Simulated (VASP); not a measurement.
A run of VASP 6.6.1:

INCAR

```
SYSTEM = CuGe4
  PREC = Accurate
  ENCUT = 520
  EDIFF = 1E-7
  ISMEAR = 0
  SIGMA = 0.1
  LREAL = .FALSE.
  LASPH = .TRUE.
  NELM = 80
  ALGO = Fast
  ISIF = 2
  LWAVE = .FALSE.
  LCHARG = .FALSE.
  LDIPOL = .TRUE.
  IDIPOL = 3
  DIPOL = 0.5 0.5 0.356
  GGA = PE
  IBRION = 2
  NSW = 36
  EDIFFG = -0.025
  KPAR = 4
```

File KPOINTS:

```
Automatic mesh
0
G
  7 7 1
  0 0 0
```

File POSCAR:

```
CuGe4
1.0
    4.0740542205      0.0000000000      0.0000000000
    0.0000000000      4.0740542205      0.0000000000
    0.0000000000      0.0000000000     19.8557568590
Ge Cu
4 1
Selective dynamics
Direct
    0.0000000000      0.5000000000      0.2014529100  F F F
    0.0000000000      0.0000000000      0.2739958855  F F F
    0.5000000000      0.0000000000      0.3493666156  F F F
    0.5000000000      0.5000000000      0.4208228837  F F F
    0.6250000000      0.5000000000      0.5324386987  F F T
```

Potentials or basis: VASP PAW PBE potentials, release 64 (Ge_d, Cu).

Run with:

```console
$ cat potpaw_PBE.64/Ge_d/POTCAR potpaw_PBE.64/Cu/POTCAR > POTCAR
$ mpirun -np 4 vasp_std > vasp.out
```

Hardware: 4 MPI ranks on Oxide Virtual Turin-like Processor (shared host).

**Question.** How long does it take, and how much memory?

**Answer.** It took 5 min on 4 MPI ranks on Oxide Virtual Turin-like Processor (shared host), peak memory 0.47 GiB a rank. Counts: scf iterations 47, k points 16, ion steps 3.
